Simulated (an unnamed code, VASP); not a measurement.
One calculation of AsP, two programs

```xyz
2
Lattice="3.5220 0.0000 0.0000 -1.7610 3.0501 0.0000 0.0000 0.0000 28.0000" Properties=species:S:1:pos:R:3 pbc="T T T"
P     0.0000    2.0334   14.5675
As    1.7610    1.0167   13.4325
```

Alike in both runs: task single point; functional PBE; dispersion D3(BJ); k mesh 9 × 9 × 1; occupations gaussian, width 0.02 eV; no spin polarisation.

|  | VASP | unnamed code |
| --- | --- | --- |
| version | VASP 6.6.1 | unnamed code |
| potentials or method | VASP PAW PBE potentials, release 64 (P, As) | scalar-relativistic, plane waves, PAW |
| plane-wave cutoff (eV) | 400 | 420 |
| valence electrons in the cell | 10 | 20 |

```tsv
	VASP	unnamed code	unnamed code less VASP
gap on the k mesh at the Fermi level (eV)	1.10	1.11	+0.009
least direct gap on the mesh (eV)	1.35	1.36	+0.007
rms of the force components (eV/Å)	1.360	1.330	-0.0299
```

Atom by atom the forces differ by 0.030 eV/Å (rms over components). VASP's potentials hold 10 valence electrons a cell and the unnamed code's 20, so a difference there can come from the potentials and not from the codes.

Cost of the runs:

|  | VASP | unnamed code |
| --- | --- | --- |
| wall time | not given | 3.6 s |
| run on | 1 core | 1 thread |
| processor | Intel Xeon Platinum 8488C (Sapphire Rapids) | Intel Xeon Platinum 8559C (Emerald Rapids) |
| launch command | `mpirun -np 1 vasp_std > vasp.out` | `dft run input.yaml --threads 1 --pin off --max-ram 3072MiB --backend cpu --events-out ev --progress --plain --runs-dir out` |

Each time is that of a single run on a host shared with other jobs, which can slow it. A run may also have computed things that aren't shown. The unnamed code was a development build. These times show the scale of the cost.
